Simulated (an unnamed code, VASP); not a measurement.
# Two plane-wave programs on SnSe2

INCAR

```
  ALGO = Normal
  EDIFF = 1E-6
  ENCUT = 500
  GGA = PE
  GGA_COMPAT = F
  ISIF = 2
  ISMEAR = 0
  IVDW = 12
  LASPH = T
  LCHARG = F
  LREAL = F
  LWAVE = F
  NBANDS = 20
  NELM = 120
  PREC = Accurate
  SIGMA = 0.03
```

KPOINTS

```
k-points
0
Gamma
  12 12 6
```

Contents of POSCAR:

```
SnSe2
1.0
    3.6960000000      0.0000000000      0.0000000000
   -1.8480000000      3.2008298924      0.0000000000
    0.0000000000      0.0000000000      6.6590000000
Sn Se
1 2
Direct
    0.0000000000      0.0000000000      0.0000000000
    0.3333333333      0.6666666667      0.2651331237
    0.6666666667      0.3333333333      0.7348668763
```

Input for the unnamed code:

```yaml
crystal:
  lattice:
    - [3.696, 0.0, 0.0]
    - [-1.848, 3.2008298924, 0.0]
    - [0.0, 0.0, 6.659]
  atoms:
    - { symbol: Sn, position: [0.0, 0.0, 0.0] }
    - { symbol: Se, position: [0.3333333333, 0.6666666667, 0.2651331237] }
    - { symbol: Se, position: [0.6666666667, 0.3333333333, 0.7348668763] }
basis:
  ecutwfc: 420
kpoints:
  mp_grid: { grid: [12, 12, 6] }
hamiltonian:
  xc: pbe
  dispersion: d3bj
scf:
  occupations: { method: gaussian, width: 0.03 }
output:
  forces: true
  stress: true
  eigenvalues: true
  write_density: true
  write_potential: true
  elf: true
  volumetric_format: npy
```

Alike in both runs: task single point; functional PBE; dispersion D3(BJ); k mesh 12 × 12 × 6; occupations gaussian, width 0.03 eV; no spin polarisation.

```csv
,VASP,unnamed code
version,VASP 6.6.1,unnamed code
potentials or method,"VASP PAW PBE potentials, release 64 (Sn_d, Se)","scalar-relativistic, plane waves, PAW"
plane-wave cutoff (eV),500,420
valence electrons in the cell,26,46
```

```csv
,VASP,unnamed code,unnamed code less VASP
gap on the k mesh at the Fermi level (eV),none,none,-
pressure (GPa),-1.5,-1.6,-0.06
"traceless stress, the component that is largest in VASP (GPa)",-6.93,-6.96,-0.031
rms of the force components (eV/Å),0.464,0.470,+0.0060
```

Atom by atom the forces differ by 0.006 eV/Å (rms over components). A gap of «none» marks a metal or a gap that the smearing closes. VASP's potentials hold 26 valence electrons a cell and the unnamed code's 46, so a difference there can come from the potentials and not from the codes.

Time and hardware:

- unnamed code: 7 s of wall time on 1 thread of an Intel Xeon 6975P-C (Granite Rapids), started by `dft run input.yaml --threads 1 --pin off --max-ram 2048MiB --backend cpu --events-out ev --progress --plain --runs-dir out`.

Each time is that of a single run on a shared host, so it is rough. A time includes anything else that the run computed. The unnamed code was a development build.
